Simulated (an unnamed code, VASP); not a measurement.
# Two plane-wave programs on LuGaP2

```
CELL_PARAMETERS angstrom
1.89553 1.09439 6.13563
-1.89553 1.09439 6.13563
0.00000 -2.18877 6.13563
ATOMIC_POSITIONS crystal
Ga 0.00000 0.00000 0.00000
Lu 0.50000 0.50000 0.50000
P 0.25737 0.25737 0.25737
P 0.74263 0.74263 0.74263
```

Alike in both runs: task single point; functional r2SCAN; k mesh 6 × 6 × 6; occupations fermi-dirac, width 0.02 eV; no spin polarisation.

|  | VASP | unnamed code |
| --- | --- | --- |
| version | VASP 6.6.1 | unnamed code |
| potentials or method | VASP PAW PBE potentials, release 64 (Ga_d, Lu, P) | plane waves, PAW |
| plane-wave cutoff (eV) | 520 | 500 |
| valence electrons in the cell | 48 | 48 |

VASP gave:

```
pressure (GPa)                                                : 0.2
traceless stress, the component that is largest in VASP (GPa) : -0.20
rms of the force components (eV/Å)                            : 0.027
```

Problem. Which values does the unnamed code return?

Solution. Pressure (GPa): 0.0; traceless stress, the component that is largest in VASP (GPa): -0.14; rms of the force components (eV/Å): 0.012.

VASP's potentials were made for PBE, not for r2SCAN. Atom by atom the forces differ by 0.014 eV/Å (rms over components).

Spin-orbit coupling is off throughout.

How long it took:

|  | VASP | unnamed code |
| --- | --- | --- |
| wall time | not given | 6.4 s |
| run on | 1 core | 4 threads |
| processor | Intel Xeon 8481C | Arm Neoverse N1 |
| launch command | `mpirun -np 1 vasp_std > vasp.out` | `dft run input.yaml --threads 4 --pin off --max-ram 3686MiB --backend cpu --events-out ev --progress --plain --runs-dir out` |

Each run was timed once on a shared host, so it is rough. A time includes anything else that the run computed. The unnamed code was a development build. These times show the scale of the cost.
